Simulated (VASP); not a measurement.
A run of VASP 6.6.1:

File INCAR:

```
SYSTEM = ZnGaAsS
PREC = Accurate
ENCUT = 400
EDIFF = 1E-6
ISMEAR = 0
SIGMA = 0.03
LREAL = .FALSE.
LASPH = .TRUE.
NELM = 120
ALGO = Normal
ISIF = 2
LWAVE = .FALSE.
LCHARG = .FALSE.
GGA = PE
NBANDS = 46
GGA_COMPAT = .FALSE.
```

Contents of KPOINTS:

```
regular mesh
0
G
  8 6 4
  0 0 0
```

File POSCAR:

```
ZnGaAsS
1.0
    3.8492408769      0.0000000000      0.0000000000
    0.0000000000      5.4436487200      0.0000000000
    0.0000000000      0.0000000000      8.0584898769
Ga As Zn S
2 2 2 2
Direct
    0.0000000000     -0.0180436810      0.0079376608
    0.5000000000      0.4819563190      0.2570946197
    0.5000000000      0.2465643529     -0.0013113250
    0.0000000000      0.7465643529      0.2663436055
    0.0000000000      1.0101821519      0.5105023055
    0.5000000000      0.5101821519      0.7545299750
    0.5000000000      0.2612971761      0.5123512094
    0.0000000000      0.7612971761      0.7526810711
```

Potentials or basis: VASP PAW PBE potentials, release 64 (Ga_d, As, Zn, S).

Command:

```bash
$ cat potpaw_PBE.64/Ga_d/POTCAR potpaw_PBE.64/As/POTCAR potpaw_PBE.64/Zn/POTCAR potpaw_PBE.64/S/POTCAR > POTCAR
$ mpirun -np 1 vasp_std > vasp.out
```

Hardware: 1 thread of Intel(R) Xeon(R) 6975P-C (Granite Rapids), on a shared host.

**Question.** Estimate the wall time of this run.

**Answer.** It took 4.9 min on 1 thread of Intel(R) Xeon(R) 6975P-C (Granite Rapids), with other jobs on the host, peak memory 0.41 GiB. Counts: scf iterations 15, k points 60.
